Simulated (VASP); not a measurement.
## LaB6: single point with PBE

Crystal: LaB6.

```
La B
1.0
     4.23853    0.00000    0.00000
     0.00000    4.23853    0.00000
     0.00000    0.00000    4.23853
La B
1 6
Direct
  0.00000 0.00000 0.00000
  0.19750 0.50000 0.50000
  0.50000 0.19750 0.50000
  0.80250 0.50000 0.50000
  0.50000 0.80250 0.50000
  0.50000 0.50000 0.19750
  0.50000 0.50000 0.80250
```

| Item | Value |
| --- | --- |
| Program | VASP 6.6.1 |
| Task | single point |
| Functional | PBE |
| Potentials or basis | VASP PAW PBE potentials, release 64 (La, B) |
| Cutoff | 500 eV |
| k mesh | 7 × 7 × 7 |
| Occupations | gaussian, width 0.1 eV |
| Spin | no spin polarisation |

```json
{
 "Pressure": "-9.8 GPa",
 "Largest force": "0.698 eV/Å",
 "Band gap on the k mesh": "zero (an odd number of electrons rules out a gap without spin polarisation)"
}
```

Forces on the atoms (eV/Å):
```
La   0.000  0.000  0.000
B    0.698  0.000  0.000
B    0.000  0.698  0.000
B   -0.698  0.000  0.000
B    0.000 -0.698  0.000
B    0.000  0.000  0.698
B    0.000  0.000 -0.698
```

Levels at points of the mesh, in eV from the Fermi level:
| k point | band 11 | band 12 | band 13 | band 14 | band 15 | band 16 | band 17 | band 18 |
| --- | --- | --- | --- | --- | --- | --- | --- | --- |
| (0.00, 0.00, 0.00) | -6.94 | -1.71 | -1.71 | -1.71 | 0.15 | 0.15 | 0.15 | 1.35 |

Run time: 32 s on 1 thread of Intel Xeon 8481C, with other jobs on the host, peak memory 0.19 GiB.

Caveat: the cell stands under tension; spin-orbit coupling is left out, which moves the levels of the heavy elements; an odd number of electrons without spin polarisation forces a metal; a magnetic or distorted state may lie lower.
